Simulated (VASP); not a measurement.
# Fe (Pm-3m) in VASP: further runs, part 2 of 2

VASP 6.6.1. The steps go on from the part before.

### Step 3. Single point, revPBE, collinear spin, ferromagnetic start

This run uses another cell than the first one, of 13.68 Å³/atom, 1.075 times its volume.

INCAR reads:

```
SYSTEM = Fe
  PREC = Accurate
  ENCUT = 520
  EDIFF = 1E-6
  ISMEAR = -1
  SIGMA = 0.05
  LREAL = .False.
  LASPH = .True.
  NELM = 150
  ALGO = Normal
  ISIF = 2
  LWAVE = .False.
  LCHARG = .True.
  ISPIN = 2
  MAGMOM = 2.447
  LORBIT = 11
  LMAXMIX = 4
  GGA = RE
  LELF = .True.
  LVHAR = .True.
  NBANDS = 14
```

KPOINTS reads:

```
regular mesh
0
Gamma
  21 21 21
  0 0 0
```

POSCAR reads:

```
Fe
1.0
    2.3914632608      0.0000000000      0.0000000000
    0.0000000000      2.3914632608      0.0000000000
    0.0000000000      0.0000000000      2.3914632608
Fe
1
Direct
    0.0000000000      0.0000000000      0.0000000000
```

Potentials or basis: VASP PAW PBE potentials, release 64 (Fe).

Launch:

```console
$ cat potpaw_PBE.64/Fe/POTCAR > POTCAR
$ mpirun -np 1 vasp_std > vasp.out
```

Wall time 66 s (1 thread of Intel Xeon Platinum 8259CL at 2.50GHz (Skylake/Cascade Lake), shared host); peak memory 0.19 GiB.

Results (log left out):

| Item | Value |
| --- | --- |
| Free energy | -7.1333 eV |
| Pressure | 0.3 GPa |
| Net moment | 2.49 μB per cell |
| Site moments | Fe +2.48 μB |
| Valence electrons inside the program's atomic spheres | Fe 7.12 |

Levels at points of the mesh, in eV from the Fermi level:
Spin up:
```tsv
k point	band 1	band 2	band 3	band 4	band 5	band 6	band 7	band 8	band 9	band 10
(0.00, 0.00, 0.00)	-7.68	-3.87	-3.87	-0.72	-0.72	-0.72	18.32	18.32	18.32	22.07
```
Spin down:
| k point | band 1 | band 2 | band 3 | band 4 | band 5 | band 6 | band 7 |
| --- | --- | --- | --- | --- | --- | --- | --- |
| (0.00, 0.00, 0.00) | -7.40 | -2.26 | -2.26 | 2.47 | 2.47 | 2.47 | 18.94 |

Caveat: the PAW data sets were made with another functional, which shifts forces and pressure a little.

### Step 4. Single point, revPBE (volume scaled by 0.92)

INCAR reads:

```
SYSTEM = Fe
  PREC = Accurate
  ENCUT = 600
  EDIFF = 1E-6
  ISMEAR = -1
  SIGMA = 0.1
  LREAL = .False.
  LASPH = .True.
  NELM = 120
  ALGO = Normal
  ISIF = 2
  LWAVE = .False.
  LCHARG = .False.
  GGA = RE
  NBANDS = 14
  GGA_COMPAT = .False.
```

KPOINTS reads:

```
Automatic mesh
0
Gamma
  15 15 15
  0 0 0
```

POSCAR reads:

```
Fe
1.0
    2.2201412597      0.0000000000      0.0000000000
    0.0000000000      2.2201412597      0.0000000000
    0.0000000000      0.0000000000      2.2201412597
Fe
1
Direct
    0.0000000000      0.0000000000      0.0000000000
```

Potentials or basis: VASP PAW PBE potentials, release 64 (Fe_sv).

Launch:

```console
$ cat potpaw_PBE.64/Fe_sv/POTCAR > POTCAR
$ mpirun -np 1 vasp_std > vasp.out
```

Run time: 17 s. Hardware: 1 thread of Intel Xeon Platinum 8375C at 2.90GHz (Ice Lake), shared host; peak memory 0.13 GiB.

It converged, with:

```
Free energy            : -6.7897 eV
Pressure               : 15.8 GPa
Band gap on the k mesh : zero (band 8 reaches 15.33 eV, above the bottom of band 9 at 12.36 eV)
```

Levels at points of the mesh, in eV from the Fermi level:
| k point | band 6 | band 7 | band 8 | band 9 | band 10 | band 11 |
| --- | --- | --- | --- | --- | --- | --- |
| (0.00, 0.00, 0.00) | -4.15 | -4.15 | 1.08 | 1.08 | 1.08 | 21.29 |

Caveat: the cell differs from its parent crystal (volume scaled by 0.92); the PAW data sets were made with another functional, which shifts forces and pressure a little; the run has no spin polarisation.

### Step 5. Relaxation of cell and atoms, revPBE

INCAR reads:

```
SYSTEM = Fe
  PREC = Accurate
  ENCUT = 600
  EDIFF = 1E-7
  ISMEAR = -1
  SIGMA = 0.1
  LREAL = .False.
  LASPH = .True.
  NELM = 120
  ALGO = Normal
  ISIF = 3
  LWAVE = .False.
  LCHARG = .False.
  GGA = RE
  IBRION = 2
  NSW = 80
  EDIFFG = -0.01
  GGA_COMPAT = .False.
  NELMIN = 4
```

KPOINTS reads:

```
regular mesh
0
Gamma
  13 13 13
  0 0 0
```

POSCAR reads:

```
Fe
1.0
    2.3342634294      0.0000000000      0.0000000000
    0.0000000000      2.3342634294      0.0000000000
    0.0000000000      0.0000000000      2.3342634294
Fe
1
Direct
    0.0000000000      0.0000000000      0.0000000000
```

Potentials or basis: VASP PAW PBE potentials, release 64 (Fe_sv).

Launch:

```console
$ cat potpaw_PBE.64/Fe_sv/POTCAR > POTCAR
$ mpirun -np 1 vasp_std > vasp.out
```

OUTCAR:

```text
SYSTEM = Fe
   PREC = Accurate
   ENCUT = 600
   EDIFF = 1E-7
   ISMEAR = -1
   LREAL = .False.
   LASPH = .True.
   NELM = 120
   ISIF = 3
   GGA = RE
   IBRION = 2
   NSW = 80
   EDIFFG = -0.01
   NELMIN = 4

 ion  position               nearest neighbor table
   1  0.000  0.000  0.000-

  LATTYP: Found a simple cubic cell.
 ALAT       =     2.3342634294

  Lattice vectors:

 A1 = (   2.3342634294,   0.0000000000,   0.0000000000)
 A2 = (   0.0000000000,   2.3342634294,   0.0000000000)
 A3 = (   0.0000000000,   0.0000000000,   2.3342634294)

Analysis of symmetry for initial positions (statically):
=====================================================================
 Subroutine PRICEL returns:
[... 287 lines left out ...]
 val. band max:       11.9117800218   @ k =   0.3077   0.3077   0.0000
 cond. band min:      11.9389516123   @ k =   0.4615   0.2308   0.2308
 fundamental gap:      0.0271715905
 Fermi energy:        11.9162004115

 k-point     1 :       0.0000    0.0000    0.0000
  band No.  band energies     occupation
      1     -75.3311      2.00000
      2     -40.9896      2.00000
      3     -40.9896      2.00000
      4     -40.9896      2.00000
      5       3.6023      2.00000
      6       8.1419      2.00000
      7       8.1419      2.00000
      8      12.8906      0.00012
      9      12.8906      0.00012
     10      12.8906      0.00012
     11      32.3263      0.00000
     12      32.3263      0.00000
[... 331 lines left out ...]
 k-point    24 :       0.3846    0.3077    0.0000
  band No.  band energies     occupation
      1     -75.1925      2.00000
      2     -41.4870      2.00000
      3     -41.3534      2.00000
      4     -40.9057      2.00000
      5       7.7527      2.00000
      6       8.9831      2.00000
      7      11.4390      1.98321
      8      11.6983      1.79674
      9      12.0356      0.46526
     10      13.5169      0.00000
     11      20.1348      0.00000
     12      26.2160      0.00000

 [... further k-points ...]
[... 5 lines left out ...]
  --------------------------------------------------------------------------------------
  -------------------------------------------------------------------------------------
  Total        0.0027214      0.0027214      0.0027214      0.0000000      0.0000000     -0.0000000
  in kB        0.3716610      0.3716610      0.3716610      0.0000000      0.0000000     -0.0000000
  external PRESSURE =       0.3716610 kB  Pullay stress =       0.0000000 kB
[... 16 lines left out ...]
  FREE ENERGIE OF THE ION-ELECTRON SYSTEM (eV)
  ---------------------------------------------------
  free  energy   TOTEN  =        -6.8544496134 eV

  energy  without entropy=       -6.7762579582  energy(sigma->0) =       -6.81535379

 reached required accuracy - stopping structural energy minimisation
```

OSZICAR:

```text
N       E                     dE             d eps       ncg     rms          rms(c)
DAV:   1     0.221421206571E+03    0.22142E+03   -0.10581E+04  2036   0.215E+03
[... 39 lines left out ...]
DAV:   1    -0.685602209233E+01   -0.15895E-02   -0.24179E-02  2020   0.505E+00    0.369E-01
DAV:   2    -0.685481929597E+01    0.12028E-02   -0.98109E-03  2040   0.280E+00    0.163E-01
DAV:   3    -0.685446474398E+01    0.35455E-03   -0.10795E-03  2036   0.951E-01    0.357E-02
DAV:   4    -0.685445009052E+01    0.14653E-04   -0.17166E-05  2488   0.616E-02    0.410E-03
DAV:   5    -0.685444982096E+01    0.26956E-06   -0.77180E-07  2400   0.240E-02    0.123E-03
DAV:   6    -0.685444960771E+01    0.21325E-06   -0.17795E-08  1172   0.306E-03    0.819E-05
DAV:   7    -0.685444961337E+01   -0.56602E-08   -0.33995E-09  1040   0.119E-03
   4 F= -.68544496E+01 E0= -.68153538E+01  d E =-.474875E-01
```

CONTCAR:

```text
Fe
   1.00000000000000
     2.2722422204389079    0.0000000000000000    0.0000000000000000
     0.0000000000000000    2.2722422204389079   -0.0000000000000000
     0.0000000000000000    0.0000000000000000    2.2722422204389079
  Fe
     1
Direct
     0.0000000000000000    0.0000000000000000    0.0000000000000000

  0.00000000E+00  0.00000000E+00  0.00000000E+00
```

It took 29 s on 1 thread of Intel Xeon 6975P-C (Granite Rapids), shared host; peak memory 0.13 GiB.

What came out:

```
Free energy                            : -6.8544 eV
Relaxed volume                         : 11.73 Å³/atom
Relaxed cell                           : a = 2.272 Å, b = 2.272 Å, c = 2.272 Å, α = 90.00°, β = 90.00°, γ = 90.00°
Space group after relaxing (to 0.05 Å) : Pm-3m (No. 221)
Energy gained by relaxing              : 47.5 meV/atom
Ionic steps                            : 4
Pressure after relaxing                : 0.0 GPa
Band gap on the k mesh                 : zero (band 8 reaches 13.91 eV, above the bottom of band 9 at 11.33 eV)
```

Step by step:
| step | energy change (eV) | largest force (eV/Å) | pressure (GPa) | volume (Å³) |
| --- | --- | --- | --- | --- |
| 1 | 0.0000 | 0.0000 | -14.33 | 12.72 |
| 2 | 0.0185 | 0.0000 | 23.03 | 10.74 |
| 3 | -0.0475 | 0.0000 | -0.34 | 11.75 |
| 4 | -0.0475 | 0.0000 | 0.04 | 11.73 |

Final structure:
```
Fe
1.0
     2.27224    0.00000    0.00000
     0.00000    2.27224    0.00000
     0.00000    0.00000    2.27224
Fe
1
Direct
  0.00000 0.00000 0.00000
```

Caveat: the PAW data sets were made with another functional, which shifts forces and pressure a little; the run has no spin polarisation. Spin polarisation is off, so any magnetic state and its effect on volume and gap are missing.

### Step 6. Single point, revPBE (volume scaled by 0.96)

INCAR reads:

```
SYSTEM = Fe
ALGO = Normal
EDIFF = 1E-6
ENCUT = 600
GGA = RE
GGA_COMPAT = .False.
ISIF = 2
ISMEAR = -1
LASPH = .True.
LCHARG = .False.
LREAL = .False.
LWAVE = .False.
NBANDS = 14
NELM = 120
PREC = Accurate
SIGMA = 0.1
```

KPOINTS reads:

```
k-points
0
Gamma
  15 15 15
  0 0 0
```

POSCAR reads:

```
Fe
1.0
    2.2518618490      0.0000000000      0.0000000000
    0.0000000000      2.2518618490      0.0000000000
    0.0000000000      0.0000000000      2.2518618490
Fe
1
Direct
    0.0000000000      0.0000000000      0.0000000000
```

Potentials or basis: VASP PAW PBE potentials, release 64 (Fe_sv).

Launch:

```console
$ cat potpaw_PBE.64/Fe_sv/POTCAR > POTCAR
$ mpirun -np 1 vasp_std > vasp.out
```

It used 16 s of CPU time on 1 thread of AMD EPYC 7R13 Processor (Zen 3), on a shared host.

It converged, with:

| Property | Result |
| --- | --- |
| Free energy | -6.8298 eV |
| Pressure | 5.2 GPa |
| Band gap on the k mesh | zero (band 8 reaches 14.47 eV, above the bottom of band 9 at 11.67 eV) |

Levels at points of the mesh, in eV from the Fermi level:
```tsv
k point	band 5	band 6	band 7	band 8	band 9	band 10	band 11	band 12
(0.00, 0.00, 0.00)	-8.47	-3.92	-3.92	1.01	1.01	1.01	20.75	20.75
```

Caveat: the cell differs from its parent crystal (volume scaled by 0.96); the PAW data sets were made with another functional, which shifts forces and pressure a little; the run has no spin polarisation.

### Step 7. Summary

```csv
task,potentials or basis,spin,cell,k mesh,cutoff (eV),smearing,second run,gap on the mesh (eV),pressure (GPa),moment (μB),relaxed volume (Å³/atom)
relaxation of cell and atoms,"VASP PAW PBE potentials, release 64 (Fe)","collinear, ferromagnetic start","relaxed from a = 2.334 Å, 1 atom",13 × 13 × 13,600,fermi-dirac 0.05 eV,-,none,-0.1,2.47,13.65
single point,"VASP PAW PBE potentials, release 64 (Fe)","collinear, ferromagnetic start","a = 2.391 Å, 1 atom",21 × 21 × 21,520,fermi-dirac 0.05 eV,-,none,0.3,2.49,-
single point,"VASP PAW PBE potentials, release 64 (Fe_sv)",off,"a = 2.220 Å, 1 atom",15 × 15 × 15,600,fermi-dirac 0.1 eV,valence_matched,none,15.8,-,-
relaxation of cell and atoms,"VASP PAW PBE potentials, release 64 (Fe_sv)",off,"relaxed from a = 2.334 Å, 1 atom",13 × 13 × 13,600,fermi-dirac 0.1 eV,valence_matched,none,0.0,-,11.73
single point,"VASP PAW PBE potentials, release 64 (Fe_sv)",off,"a = 2.252 Å, 1 atom",15 × 15 × 15,600,fermi-dirac 0.1 eV,valence_matched,none,5.2,-,-
```

Alike in all rows: level revPBE.

Caveats: the PAW data sets were made with another functional, which shifts forces and pressure a little.

Absolute energies hang on the potentials; compare differences alone.
